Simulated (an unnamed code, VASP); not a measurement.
**Two plane-wave programs on Sc2BF2**

```
Sc B F
1.0
     3.03150    0.00000    0.00000
    -1.51575    2.62536    0.00000
     0.00000    0.00000    7.54846
Sc B F
2 1 2
Direct
  0.00000 0.00000 0.43267
  0.33333 0.66667 0.76351
  0.00000 0.00000 0.00000
  0.00000 0.00000 0.17063
  0.66667 0.33333 0.59809
```

Alike in both runs: task relaxation of cell and atoms; functional PBE; k mesh 6 × 6 × 2; occupations gaussian, width 0.1 eV; no spin polarisation.

|  | VASP | unnamed code |
| --- | --- | --- |
| version | VASP 6.6.1 | unnamed code |
| potentials or method | VASP PAW PBE potentials, release 64 (Sc_sv, B, F), cutoff 600 eV | scalar-relativistic, plane waves, PAW |
| valence electrons in the cell | 39 | 39 |

The unnamed code gave:

- gap on the k mesh at the Fermi level, each at its own relaxed structure (eV): none
- relaxed volume (Å³/atom): 17.26
- relaxed length of the cell vector where the two differ most in proportion (Å): 9.677

Q: Which values does VASP return?

A: gap on the k mesh at the Fermi level, each at its own relaxed structure (eV): none; relaxed volume (Å³/atom): 16.31; relaxed length of the cell vector where the two differ most in proportion (Å): 9.139.

A gap of «none» marks a metal or a gap that the smearing closes. One of these differences is far larger than is usual between the two programs; its cause wasn't traced.

The k mesh is coarse, so the values compare programs but aren't converged. Noted on VASP's run: the volume moved by over 15 %.

Run times:

- unnamed code: 134 s of wall time on 1 thread of an Intel Xeon at 2.5 GHz (Skylake/Cascade Lake), started by `dft run input.yaml --threads 1 --pin off --max-ram 2560MiB --backend cpu --events-out ev --progress --plain --runs-dir out`.

Each run was timed once on a shared host, so it is rough. The unnamed code's time covers its whole relaxation, of 21 steps. The unnamed code was a development build. These times show the scale of the cost.
